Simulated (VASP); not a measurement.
# Si16O (a cell with a defect) in VASP: notebook

The runs below take Si16O (a cell with a defect) through single point, with LDA.

All numbers are computed with VASP 6.6.1; they aren't measurements. Logs are shortened: lines on timing, memory, paths and dates and some standing lists are left out, and cuts for length are marked.

### Step 1. The cell of the first run

The cell holds a defect, 17 atoms: a = 7.679 Å, b = 7.679 Å, c = 7.679 Å, α = 60.00°, β = 60.00°, γ = 60.00°.

### Step 2. Single point, LDA, collinear spin, zero start

File INCAR:

```
ALGO = Normal ; EDIFF = 1E-6
ENCUT = 520 ; GGA = CA
ISIF = 2 ; ISMEAR = -1
ISPIN = 2 ; LASPH = True
LCHARG = False ; LORBIT = 11
LREAL = Auto ; LWAVE = False
MAGMOM = 0 0 0 0 0 0 0 0 0 0 0 0 0 0 0 0 0 ; NBANDS = 53
NELM = 150 ; PREC = Accurate
SIGMA = 0.05
```

File KPOINTS:

```
k-points
0
Gamma
  2 2 2
```

File POSCAR:

```
Si16O
1.0
    0.0000000000      5.4300000000      5.4300000000
    5.4300000000      0.0000000000      5.4300000000
    5.4300000000      5.4300000000      0.0000000000
Si O
16 1
Direct
    0.0054511971      0.0010313076     -0.0409392265
    0.0916298343      0.1270994475      0.1198618785
    0.0268508287      0.0016390424      0.4896869245
    0.1606721915      0.1286832413      0.5924217311
    0.0165561694      0.4640331492      0.0227071823
    0.0996961326      0.6330294659      0.1519797422
   -0.0190147330      0.5137292818      0.5206353591
    0.1369244936      0.6103130755      0.6467219153
    0.4499907919      0.0145395948      0.0490515654
    0.6354696133      0.1523020258      0.0749539595
    0.5394659300     -0.0158931860      0.4685451197
    0.6576519337      0.0547974217      0.6356998158
    0.4923296501      0.5186648250     -0.0038213628
    0.6359484346      0.6541436464      0.0866114180
    0.4992909761      0.4443370166      0.5400276243
    0.6139042357      0.6105340700      0.6239594843
    0.7298710866      0.8311233886      0.8292633517
```

Potentials or basis: VASP PAW LDA potentials, release 64 (Si, O).

Launch:

```bash
$ cat potpaw_LDA.64/Si/POTCAR potpaw_LDA.64/O/POTCAR > POTCAR
$ mpirun -np 1 vasp_std > vasp.out
```

OUTCAR:

```text
EDIFF = 1E-6
   ENCUT = 520
   GGA = CA
   ISIF = 2
   ISMEAR = -1
   ISPIN = 2
   LASPH = True
   LORBIT = 11
   LREAL = Auto
   NELM = 150
   PREC = Accurate

 ion  position               nearest neighbor table
   1  0.005  0.001  0.959-   4 2.32  10 2.33   6 2.35   2 2.36
   2  0.092  0.127  0.120-   5 2.14   9 2.28   1 2.36   3 2.36
   3  0.027  0.002  0.490-   4 2.28   2 2.36  12 2.36   8 2.46
   4  0.161  0.129  0.592-   3 2.28   1 2.32  11 2.38   7 2.45
   5  0.017  0.464  0.023-   2 2.14   8 2.36   6 2.41  14 2.44
   6  0.100  0.633  0.152-   7 2.31   1 2.35   5 2.41  13 2.47
   7  0.981  0.514  0.521-   6 2.31  16 2.32   8 2.38   4 2.45
   8  0.137  0.610  0.647-  15 2.29   5 2.36   7 2.38   3 2.46
   9  0.450  0.015  0.049-  17 2.27  10 2.28   2 2.28  14 2.33  12 2.68
  10  0.635  0.152  0.075-   9 2.28  13 2.32   1 2.33  11 2.48
  11  0.539  0.984  0.469-  12 2.26  16 2.37   4 2.38  10 2.48
  12  0.658  0.055  0.636-  17 1.67  11 2.26   3 2.36  15 2.45   9 2.68
  13  0.492  0.519  0.996-  10 2.32  14 2.33  16 2.35   6 2.47
  14  0.636  0.654  0.087-  17 1.77  13 2.33   9 2.33   5 2.44  15 2.87
  15  0.499  0.444  0.540-   8 2.29  16 2.31  12 2.45  14 2.87
  16  0.614  0.611  0.624-  15 2.31   7 2.32  13 2.35  11 2.37
  17  0.730  0.831  0.829-  12 1.67  14 1.77   9 2.27

  LATTYP: Found a face centered cubic cell.
 ALAT       =    10.8600000000

  Lattice vectors:

 A1 = (   0.0000000000,   5.4300000000,   5.4300000000)
 A2 = (   5.4300000000,   0.0000000000,   5.4300000000)
 A3 = (   5.4300000000,   5.4300000000,   0.0000000000)

Analysis of symmetry for initial positions (statically):
=====================================================================
 Subroutine PRICEL returns:
 Original cell was already a primitive cell.

 Routine SETGRP: Setting up the symmetry group for a
 face centered cubic supercell.

 Subroutine GETGRP returns: Found  1 space group operations
 (whereof  1 operations were pure point group operations)
 out of a pool of 48 trial point group operations.

The static configuration has the point symmetry C_1 .

Analysis of symmetry for dynamics (positions and initial velocities):
=====================================================================
 Subroutine PRICEL returns:
 Original cell was already a primitive cell.

 Routine SETGRP: Setting up the symmetry group for a
 face centered cubic supercell.

 Subroutine GETGRP returns: Found  1 space group operations
 (whereof  1 operations were pure point group operations)
 out of a pool of 48 trial point group operations.
[... 172 lines left out ...]
  ext. energy  EPLUGINS =         0.00000000
  ---------------------------------------------------
  free energy    TOTEN  =       -99.30207852 eV

  energy without entropy =      -99.28061532  energy(sigma->0) =      -99.29134692

 E-fermi :   6.2524     XC(G=0):  -9.7664

 val. band max:        6.2502078216   @ k =   0.0000   0.0000   0.0000
 cond. band min:       6.2653493730   @ k =   0.0000   0.0000   0.0000
 fundamental gap:      0.0151415513
 Fermi energy:         6.2524350142

 spin component 1

 k-point     1 :       0.0000    0.0000    0.0000
  band No.  band energies     occupation
      1     -14.5828      1.00000
      2      -5.8441      1.00000
      3      -4.7463      1.00000
      4      -3.9542      1.00000
      5      -3.8737      1.00000
      6      -3.3434      1.00000
[... 389 lines left out ...]
     46       9.9580      0.00000
     47      10.1222      0.00000
 Fermi energy:         6.2524350142

 spin component 2

 k-point     1 :       0.0000    0.0000    0.0000
  band No.  band energies     occupation
      1     -14.5828      1.00000
      2      -5.8441      1.00000
      3      -4.7463      1.00000
      4      -3.9542      1.00000
      5      -3.8737      1.00000
      6      -3.3434      1.00000
[... 389 lines left out ...]
     46       9.9580      0.00000
     47      10.1222      0.00000
 [bands above 47 left out]

------------------------ aborting loop because EDIFF is reached ----------------------------------------

  FORCE on cell =-STRESS in cart. coord.  units (eV):
  Direction    XX          YY          ZZ          XY          YZ          ZX
  --------------------------------------------------------------------------------------
  -------------------------------------------------------------------------------------
  Total        1.2684722     -0.8528699      1.2799153      0.5009594      1.4226744      0.8444777
  in kB        6.3469058     -4.2674050      6.4041621      2.5065920      7.1184693      4.2254139
  external PRESSURE =       2.8278877 kB  Pullay stress =       0.0000000 kB

 VOLUME and BASIS-vectors are now :
 -----------------------------------------------------------------------------
  energy-cutoff  :      520.00
  volume of cell :      320.21
      direct lattice vectors                 reciprocal lattice vectors
     0.000000000  5.430000000  5.430000000    -0.092081031  0.092081031  0.092081031
     5.430000000  0.000000000  5.430000000     0.092081031 -0.092081031  0.092081031
     5.430000000  5.430000000  0.000000000     0.092081031  0.092081031 -0.092081031

 POSITION                                       TOTAL-FORCE (eV/Angst)
 -----------------------------------------------------------------------------------
      5.21330      5.23730      0.03520         0.225653      0.367462     -0.298092
      1.34100      1.14840      1.18770        -1.021780      1.095806     -1.172979
      2.66790      2.80480      0.15470        -0.996815     -0.254820     -0.378191
      3.91560      4.08930      1.57120         0.487985     -0.218971      0.727496
      2.64300      0.21320      2.60960         2.186859     -1.372403      1.376956
      4.26260      1.36660      3.97870        -1.419347      0.126397      0.449570
[... 9 lines left out ...]
      6.70330      6.72160      6.64870         0.436504      0.195015      0.203859
      9.01590      8.46610      8.47620         0.190832      0.453513     -0.222719
 -----------------------------------------------------------------------------------
    total drift:                                0.002677     -0.001054     -0.003000

  FREE ENERGIE OF THE ION-ELECTRON SYSTEM (eV)
  ---------------------------------------------------
  free  energy   TOTEN  =       -99.3020785199 eV

  energy  without entropy=      -99.2806153151  energy(sigma->0) =      -99.29134692

 total charge

# of ion       s       p       d       tot
------------------------------------------
    1        0.755   0.951   0.000   1.706
    2        0.761   1.006   0.000   1.767
    3        0.768   0.927   0.000   1.695
    4        0.753   0.951   0.000   1.703
    5        0.766   0.969   0.000   1.735
    6        0.753   0.926   0.000   1.679
[... 9 lines left out ...]
   16        0.752   0.962   0.000   1.715
   17        1.580   3.519   0.000   5.099
--------------------------------------------------
tot         13.749  18.467   0.000  32.216

 magnetization (x)

# of ion       s       p       d       tot
------------------------------------------
    1        0.000   0.000   0.000   0.000
    2        0.000   0.000   0.000   0.000
    3       -0.000   0.000   0.000  -0.000
    4       -0.000  -0.000   0.000  -0.000
    5       -0.000   0.000   0.000   0.000
    6        0.000   0.000   0.000   0.000
[... 9 lines left out ...]
   16       -0.000  -0.000   0.000  -0.000
   17       -0.000  -0.000   0.000  -0.000
--------------------------------------------------
tot          0.000  -0.000   0.000  -0.000
```

OSZICAR:

```text
N       E                     dE             d eps       ncg     rms          rms(c)
DAV:   1     0.183656934984E+03    0.18366E+03   -0.27290E+04  1696   0.110E+03
DAV:   2    -0.824135443580E+02   -0.26607E+03   -0.25093E+03  2063   0.175E+02
DAV:   3    -0.102478113479E+03   -0.20065E+02   -0.19708E+02  2171   0.450E+01
DAV:   4    -0.102878912550E+03   -0.40080E+00   -0.39947E+00  2120   0.761E+00
DAV:   5    -0.102887635729E+03   -0.87232E-02   -0.87181E-02  2166   0.108E+00    0.167E+01
DAV:   6    -0.997711667273E+02    0.31165E+01   -0.77747E+00  2440   0.153E+01    0.101E+01
DAV:   7    -0.994440657975E+02    0.32710E+00   -0.31347E+00  1907   0.618E+00    0.456E+00
DAV:   8    -0.993430983764E+02    0.10097E+00   -0.10477E+00  2144   0.406E+00    0.165E+00
DAV:   9    -0.992962706162E+02    0.46828E-01   -0.17510E-01  2704   0.247E+00    0.482E-01
DAV:  10    -0.993040653357E+02   -0.77947E-02   -0.95272E-02  1880   0.106E+00    0.431E-01
DAV:  11    -0.993019504084E+02    0.21149E-02   -0.56478E-03  2408   0.400E-01    0.180E-01
DAV:  12    -0.993020733107E+02   -0.12290E-03   -0.28467E-03  1928   0.183E-01    0.613E-02
DAV:  13    -0.993020777073E+02   -0.43966E-05   -0.69482E-05  2216   0.298E-02    0.293E-02
DAV:  14    -0.993020785199E+02   -0.81257E-06   -0.83398E-06  2384   0.132E-02
   1 F= -.99302079E+02 E0= -.99291347E+02  d E =-.214632E-01  mag=    -0.0000
```

It took 9.7 min on 1 thread of Intel Xeon 8259CL, shared host; peak memory 0.49 GiB.

Results:

```
Free energy                                           : -99.3021 eV
Pressure                                              : 0.3 GPa
Largest force                                         : 2.926 eV/Å
Band gap on the k mesh                                : 0.02 eV
Net moment                                            : 0.00 μB per cell
Valence electrons inside the program's atomic spheres : Si 1.71, 1.77, 1.70, 1.74, 1.68, 1.67, 1.63, 1.72 (each value once); O 5.10
```

Forces on the atoms (eV/Å):
```
Si   0.226  0.367 -0.298
Si  -1.022  1.096 -1.173
Si  -0.997 -0.255 -0.378
Si   0.488 -0.219  0.727
Si   2.187 -1.372  1.377
Si  -1.419  0.126  0.450
Si  -0.618  0.866 -0.018
Si   0.348 -0.824 -0.196
Si  -0.195  0.056 -0.271
Si   0.885  0.838 -0.611
Si  -0.501 -1.245 -0.334
Si   0.670 -0.463  1.431
Si   0.642 -0.449 -0.462
Si  -0.368  0.810 -0.425
Si  -0.950  0.019  0.200
Si   0.437  0.195  0.204
O    0.191  0.454 -0.223
```

Caveat: the k points lie up to 0.50 Å⁻¹ apart.

(Part 1 of 2 ends here.)
